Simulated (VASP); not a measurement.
## TaC6N: single point with PBE

Crystal: TaC6N.

```
CELL_PARAMETERS angstrom
2.61834 0.00000 0.00000
-1.30917 2.26755 0.00000
0.00000 0.00000 14.56541
ATOMIC_POSITIONS crystal
Ta 0.00000 0.00000 0.98890
C 0.33333 0.66667 0.84048
C 0.66667 0.33333 0.84101
C 0.33333 0.66667 0.57768
C 0.00000 0.00000 0.57798
C 0.00000 0.00000 0.30410
C 0.66667 0.33333 0.30422
N 0.33333 0.66667 0.07364
```

```json
{
  "Program": "VASP 6.6.1",
  "Task": "single point",
  "Functional": "PBE",
  "Potentials or basis": "VASP PAW PBE potentials, release 64 (Ta_pv, C, N)",
  "Cutoff": "600 eV",
  "k mesh": "6 × 6 × 2",
  "Occupations": "gaussian, width 0.1 eV",
  "Spin": "no spin polarisation",
  "Dipole correction": "no",
  "Further INCAR settings": "ALGO = Normal; EDIFF = 1e-06; NBANDS = 30"
}
```

```yaml
Pressure: 0.6 GPa
Largest_force: 0.783 eV/Å
Band_gap_on_the_k_mesh: zero (bands 20 and 21 overlap by 0.76 eV)
```

Forces on the atoms (eV/Å):
```
Ta   0.000  0.000 -0.721
C    0.000  0.000  0.021
C    0.000  0.000 -0.067
C    0.000  0.000  0.074
C    0.000  0.000 -0.086
C    0.000  0.000  0.043
C    0.000  0.000 -0.048
N    0.000  0.000  0.783
```

Stress tensor (GPa, compression positive):
```
-0.02  0.00  0.00
 0.00 -0.02  0.00
 0.00  0.00  1.71
```

Levels at points of the mesh, in eV from the Fermi level:
```
           k point  band 17  band 18  band 19  band 20  band 21  band 22  band 23  band 24
(0.00, 0.00, 0.00)    -3.04    -2.95    -2.95     0.40     2.11     2.11     3.54     4.62
(0.50, 0.00, 0.00)    -2.65    -2.10    -1.94    -1.21    -0.34     1.52     1.70     3.11
(0.00, 0.00, 0.50)    -3.04    -2.95    -2.95     0.41     2.11     2.11     3.49     4.62
(0.50, 0.00, 0.50)    -2.65    -2.10    -1.94    -1.21    -0.35     1.51     1.72     3.11
```

It took 68 s on 1 thread of Intel(R) Xeon(R) Processor (Emerald Rapids), on a shared host, peak memory 0.26 GiB.

Caveat: the k points lie up to 0.46 Å⁻¹ apart, too coarse for converged energies and pressures of a metal; spin-orbit coupling is left out, which moves the levels of the heavy elements; this functional lacks dispersion, which binds layers or chains, so the pressure and a relaxed spacing across them are unreliable.
